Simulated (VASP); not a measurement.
# MgO (R-3m) in VASP: single point with r2SCAN

Aim: the single point of MgO with r2SCAN.

All numbers are computed with VASP 6.6.1; they aren't measurements. Logs are shortened: lines on timing, memory, paths and dates and some standing lists are left out, and cuts for length are marked.

## 1. The cell of the first run

It takes space group R-3m (No. 166, trigonal). The conventional cell has a = 3.046 Å, b = 3.046 Å, c = 6.938 Å, α = 90.00°, β = 90.00°, γ = 120.00°. Mg (site symmetry -3m) has 6 O at 2.10 Å and 12 Mg at 2.91 to 3.05 Å within 3.1 Å. O (site symmetry -3m) has 6 Mg at 2.10 Å and 12 O at 2.91 to 3.05 Å within 3.1 Å.

## 2. Single point, r2SCAN

POSCAR reads:

```
MgO
1.0
   -0.1005003632      2.0530788486      2.0530788486
    2.0530788486     -0.1005003632      2.0530788486
    2.0530788486      2.0530788486     -0.1005003632
Mg O
1 1
Direct
    0.0000000000      0.0000000000      0.0000000000
    0.5000000000      0.5000000000      0.5000000000
```

INCAR.step1 reads:

```
ALGO = Normal
EDIFF = 1E-5
ENCUT = 920
GGA = PE
GGA_COMPAT = F
ISMEAR = 0
LASPH = T
LCHARG = F
LREAL = F
LWAVE = T
NBANDS = 15
NELM = 120
PREC = Accurate
SIGMA = 0.05
```

INCAR.step2 reads:

```
ALGO = Normal
EDIFF = 1E-6
ENCUT = 920
GGA_COMPAT = F
ISIF = 2
ISMEAR = 0
ISTART = 1
LASPH = T
LCHARG = F
LMIXTAU = T
LREAL = F
LWAVE = F
METAGGA = R2SCAN
NBANDS = 15
NELM = 120
PREC = Accurate
SIGMA = 0.05
```

KPOINTS reads:

```
k-points
0
Gamma
  10 10 10
```

Potentials or basis: VASP PAW PBE potentials, release 64 (Mg_sv, O).

On the command line:

```
> cat potpaw_PBE.64/Mg_sv/POTCAR potpaw_PBE.64/O/POTCAR > POTCAR
> cp INCAR.step1 INCAR
> mpirun -np 1 vasp_std > vasp.out
> cp INCAR.step2 INCAR
> mpirun -np 1 vasp_std > vasp.out
```

OUTCAR:

```text
EDIFF = 1E-6
   ENCUT = 920
   ISIF = 2
   ISMEAR = 0
   ISTART = 1
   LASPH = T
   LREAL = F
   METAGGA = R2SCAN
   NELM = 120
   PREC = Accurate

 ion  position               nearest neighbor table
   1  0.000  0.000  0.000-   2 2.10   2 2.10   2 2.10   2 2.10   2 2.10   2 2.10
   2  0.500  0.500  0.500-   1 2.10   1 2.10   1 2.10   1 2.10   1 2.10   1 2.10

  LATTYP: Found a trigonal (rhomboedric) cell.
 ALAT       =     2.9052307723
 COS(alpha) =     0.4505091948

  Lattice vectors:

 A1 = (  -0.1005003632,   2.0530788486,   2.0530788486)
 A2 = (   2.0530788486,  -0.1005003632,   2.0530788486)
 A3 = (   2.0530788486,   2.0530788486,  -0.1005003632)

Analysis of symmetry for initial positions (statically):
=====================================================================
 Subroutine PRICEL returns:
 Original cell was already a primitive cell.

 Routine SETGRP: Setting up the symmetry group for a
 trigonal (rhombohedral) supercell.

 Subroutine GETGRP returns: Found 12 space group operations
 (whereof 12 operations were pure point group operations)
 out of a pool of 12 trial point group operations.

The static configuration has the point symmetry D_3d.

Analysis of symmetry for dynamics (positions and initial velocities):
=====================================================================
 Subroutine PRICEL returns:
 Original cell was already a primitive cell.

 Routine SETGRP: Setting up the symmetry group for a
 trigonal (rhombohedral) supercell.

 Subroutine GETGRP returns: Found 12 space group operations
 (whereof 12 operations were pure point group operations)
 out of a pool of 12 trial point group operations.

The dynamic configuration has the point symmetry D_3d.

 Subroutine INISYM returns: Found 12 space group operations
 (whereof 12 operations are pure point group operations),
 and found     1 'primitive' translations

----------------------------------------------------------------------------------------

                                     Primitive cell

  volume of cell :      18.5779

  direct lattice vectors                    reciprocal lattice vectors
    -0.100500363  2.053078849  2.053078849    -0.226346537  0.237996727  0.237996727
     2.053078849 -0.100500363  2.053078849     0.237996727 -0.226346537  0.237996727
     2.053078849  2.053078849 -0.100500363     0.237996727  0.237996727 -0.226346537

  length of vectors
     2.905230772  2.905230772  2.905230772     0.405607740  0.405607740  0.405607740

  position of ions in fractional coordinates (direct lattice)
     0.000000000  0.000000000  0.000000000
     0.500000000  0.500000000  0.500000000

  ion indices of the primitive-cell ions
   primitive index   ion index
                 1           1
                 2           2

----------------------------------------------------------------------------------------

 KPOINTS: k-points

Automatic generation of k-mesh.
 Grid dimensions read from file:
 generate k-points for:   10   10   10

 Generating k-lattice:

  Cartesian coordinates                     Fractional coordinates (reciprocal lattice)
    -0.022634654  0.023799673  0.023799673     0.100000000 -0.000000000 -0.000000000
     0.023799673 -0.022634654  0.023799673    -0.000000000  0.100000000 -0.000000000
     0.023799673  0.023799673 -0.022634654    -0.000000000 -0.000000000  0.100000000

  Length of vectors
     0.040560774  0.040560774  0.040560774

  Shift w.r.t. Gamma in fractional coordinates (k-lattice)
     0.000000000  0.000000000  0.000000000

 Subroutine IBZKPT returns following result:
 ===========================================

 Found    116 irreducible k-points:

 Following reciprocal coordinates:
            Coordinates               Weight
  0.000000  0.000000  0.000000      1.000000
  0.100000  0.000000  0.000000      6.000000
  0.200000  0.000000  0.000000      6.000000
  0.300000  0.000000 -0.000000      6.000000
  0.400000  0.000000 -0.000000      6.000000
  0.500000  0.000000 -0.000000      3.000000
[... 16 lines left out ...]
  0.300000  0.300000 -0.000000      6.000000
  0.400000  0.300000 -0.000000     12.000000
 [... further k-points ...]
   k-points           NKPTS =    116   k-points in BZ     NKDIM =    116   number of bands    NBANDS=     15
   number of dos      NEDOS =    301   number of ions     NIONS =      2
   total plane-waves  NPLWV =  27000
   dimension x,y,z NGX =    30 NGY =   30 NGZ =   30
   dimension x,y,z NGXF=    60 NGYF=   60 NGZF=   60
   ions per type =               1   1
   NGX,Y,Z   is equivalent  to a cutoff of  17.17, 17.17, 17.17 a.u.
   NGXF,Y,Z  is equivalent  to a cutoff of  34.33, 34.33, 34.33 a.u.
 SYSTEM =  unknown system
   PREC   = accura    normal or accurate (medium, high low for compatibility)
   ISTART =      1    job   : 0-new  1-cont  2-samecut
   ICHARG =      0    charge: 1-file 2-atom 10-const
   ISPIN  =      1    spin polarized calculation?
   LNONCOLLINEAR =      F non collinear calculations
   LSORBIT =      F    spin-orbit coupling
   LASPH  =      T    aspherical Exc in radial PAW
   ENCUT  =  920.0 eV  67.62 Ry    8.22 a.u.   7.19  7.19  7.19*2*pi/ulx,y,z
   NELM   =    120;   NELMIN=  2; NELMDL=  0     # of ELM steps
   EDIFF  = 0.1E-05   stopping-criterion for ELM
   LREAL  =      F    real-space projection
   EDIFFG = 0.1E-04   stopping-criterion for IOM
   NSW    =      0    number of steps for IOM
   IBRION =     -1    ionic relax: 0-MD 1-quasi-New 2-CG
   NFREE  =      0    steps in history (QN), initial steepest desc. (CG)
   ISIF   =      2    stress and relaxation
   ISYM   =      2    0-nonsym 1-usesym 2-fastsym
   POTIM  = 0.5000    time-step for ionic-motion
   TEBEG  =    0.0;   TEEND  =   0.0 temperature during run
   PSTRESS=    0.0 pullay stress
   NELECT =      16.0000    total number of electrons
   NUPDOWN=      -1.0000    fix difference up-down
   EMIN   =  10.00;   EMAX   =-10.00  energy-range for DOS
   EFERMI =   0.00;   METHOD = LEGACY
   ISMEAR =     0;   SIGMA  =   0.05  broadening in eV -4-tet -1-fermi 0-gaus
   EFERMI_NEDOS =   21; number of points for ismear=-14 and -15
   IALGO  =     38    algorithm
   IMIX   =      4    mixing-type and parameters
     AMIX     =   0.40;   BMIX     =  1.00
     AMIX_MAG =   1.60;   BMIX_MAG =  1.00
  volume/ion in A,a.u.               =       9.29        62.68
  Fermi-wavevector in a.u.,A,eV,Ry     =   1.557577  2.943395 33.008382  2.426048
  Thomas-Fermi vector in A             =   2.661207
   LORBIT       =      0    0 simple, 1 ext, 2 COOP (PROOUT), +10 PAW based schemes
   METAGGA = R2SCAN    functional components
   LHFCALC =     F    Hartree Fock is set to
   AEXX    =    0.0000 exact exchange contribution
   IVDW    =     0    specifies the selected vdW correction
   LEPSILON=     F    determine dielectric tensor
   LRPA    =     F    only Hartree local field effects (RPA)
 non-spin polarized calculation
 Gauss-broadening in eV      SIGMA  =   0.05
  energy-cutoff  :      920.00
  volume of cell :       18.58
 maximum number of plane-waves:      1194
 NGX is ok and might be reduce to    30

 number of electron      15.9999992 magnetization

 Free energy of the ion-electron system (eV)
  ---------------------------------------------------
  ext. energy  EPLUGINS =         0.00000000
  ---------------------------------------------------
  free energy    TOTEN  =       -16.09591340 eV

  energy without entropy =      -16.09591340  energy(sigma->0) =      -16.09591340

 E-fermi :   3.1882     XC(G=0): -12.0750

 val. band max:        2.9032043658   @ k =   0.0000   0.0000   0.0000
 cond. band min:       8.1873807101   @ k =   0.0000   0.0000   0.0000
 fundamental gap:      5.2841763443
 Fermi energy:         3.1881541458

 k-point     1 :       0.0000    0.0000    0.0000
  band No.  band energies     occupation
      1     -72.4341      2.00000
      2     -37.5381      2.00000
      3     -37.5099      2.00000
      4     -37.5099      2.00000
      5     -15.6521      2.00000
      6       2.4047      2.00000
      7       2.4047      2.00000
      8       2.9032      2.00000
      9       8.1874      0.00000
     10      18.7364      0.00000
     11      18.7364      0.00000
     12      21.0938      0.00000
     13      23.4694      0.00000
     14      25.4905      0.00000
     15      25.4905      0.00000

 k-point     2 :       0.1000    0.0000    0.0000
  band No.  band energies     occupation
      1     -72.4334      2.00000
      2     -37.5407      2.00000
      3     -37.5164      2.00000
      4     -37.5103      2.00000
      5     -15.5484      2.00000
      6       1.8179      2.00000
      7       2.3453      2.00000
      8       2.7951      2.00000
      9       8.7969      0.00000
     10      17.8051      0.00000
     11      19.0110      0.00000
     12      21.1242      0.00000
     13      24.6460      0.00000
     14      24.7623      0.00000
     15      25.4486      0.00000

 k-point     3 :       0.2000    0.0000    0.0000
  band No.  band energies     occupation
      1     -72.4314      2.00000
      2     -37.5525      2.00000
      3     -37.5283      2.00000
      4     -37.5113      2.00000
      5     -15.2646      2.00000
      6       0.5166      2.00000
      7       2.1943      2.00000
      8       2.6079      2.00000
      9      10.0177      0.00000
     10      16.4760      0.00000
     11      19.6727      0.00000
     12      21.4617      0.00000
     13      23.6672      0.00000
     14      24.6346      0.00000
     15      26.6678      0.00000

 k-point     4 :       0.3000    0.0000   -0.0000
  band No.  band energies     occupation
      1     -72.4290      2.00000
      2     -37.5749      2.00000
      3     -37.5351      2.00000
      4     -37.5125      2.00000
      5     -14.8851      2.00000
      6      -0.8158      2.00000
      7       2.0157      2.00000
      8       2.4038      2.00000
      9      11.0354      0.00000
     10      15.8412      0.00000
     11      20.1429      0.00000
     12      21.4545      0.00000
     13      23.6812      0.00000
     14      25.3211      0.00000
     15      26.2511      0.00000
[... 307 lines left out ...]
 k-point    22 :      -0.2000    0.2000    0.0000
  band No.  band energies     occupation
      1     -72.4283      2.00000
      2     -37.5561      2.00000
      3     -37.5556      2.00000
      4     -37.5194      2.00000
      5     -14.7886      2.00000
      6      -0.5383      2.00000
      7       1.1451      2.00000
      8       2.2993      2.00000
      9      11.9830      0.00000
     10      15.4973      0.00000
     11      19.0447      0.00000
     12      22.3444      0.00000
     13      22.7981      0.00000
     14      25.2442      0.00000
     15      29.5588      0.00000

 k-point    23 :       0.3000    0.3000   -0.0000
  band No.  band energies     occupation
      1     -72.4266      2.00000
      2     -37.5826      2.00000
      3     -37.5329      2.00000
      4     -37.5306      2.00000
      5     -14.6619      2.00000
      6      -0.5800      2.00000
      7       1.3576      2.00000
      8       1.8796      2.00000
      9      12.3637      0.00000
     10      14.0251      0.00000
     11      18.3309      0.00000
     12      21.2976      0.00000
     13      22.5469      0.00000
     14      28.1710      0.00000
     15      31.4381      0.00000

 k-point    24 :       0.4000    0.3000   -0.0000
  band No.  band energies     occupation
      1     -72.4250      2.00000
      2     -37.5924      2.00000
      3     -37.5398      2.00000
      4     -37.5325      2.00000
      5     -14.4268      2.00000
      6      -1.0351      2.00000
      7       1.0263      2.00000
      8       1.7423      2.00000
      9      13.1888      0.00000
     10      13.6915      0.00000
     11      17.4770      0.00000
     12      21.8168      0.00000
     13      22.8231      0.00000
     14      29.0177      0.00000
     15      30.8724      0.00000

 [... further k-points ...]

------------------------ aborting loop because EDIFF is reached ----------------------------------------

  FORCE on cell =-STRESS in cart. coord.  units (eV):
  Direction    XX          YY          ZZ          XY          YZ          ZX
  --------------------------------------------------------------------------------------
  -------------------------------------------------------------------------------------
  Total        0.0693683      0.0693683      0.0693683      0.7787145      0.7787145      0.7787145
  in kB        5.9824083      5.9824083      5.9824083     67.1573161     67.1573161     67.1573161
  external PRESSURE =       5.9824083 kB  Pullay stress =       0.0000000 kB

 VOLUME and BASIS-vectors are now :
 -----------------------------------------------------------------------------
  energy-cutoff  :      920.00
  volume of cell :       18.58
      direct lattice vectors                 reciprocal lattice vectors
    -0.100500363  2.053078849  2.053078849    -0.226346537  0.237996727  0.237996727
     2.053078849 -0.100500363  2.053078849     0.237996727 -0.226346537  0.237996727
     2.053078849  2.053078849 -0.100500363     0.237996727  0.237996727 -0.226346537

 POSITION                                       TOTAL-FORCE (eV/Angst)
 -----------------------------------------------------------------------------------
      0.00000      0.00000      0.00000        -0.000000      0.000000     -0.000000
      2.00283      2.00283      2.00283         0.000000     -0.000000      0.000000
 -----------------------------------------------------------------------------------
    total drift:                                0.000000      0.000000      0.000000

  FREE ENERGIE OF THE ION-ELECTRON SYSTEM (eV)
  ---------------------------------------------------
  free  energy   TOTEN  =       -16.0959133994 eV

  energy  without entropy=      -16.0959133994  energy(sigma->0) =      -16.09591340
```

It took 5 min on 1 thread of Intel Xeon Platinum 8175M at 2.50GHz (Skylake/Cascade Lake), shared host; peak memory 0.21 GiB.

What came out:

```
Free energy            : -16.0959 eV
Pressure               : 0.6 GPa
Band gap on the k mesh : 5.28 eV
```

Caveat: the PAW data sets were made with another functional, which shifts forces and pressure a little.
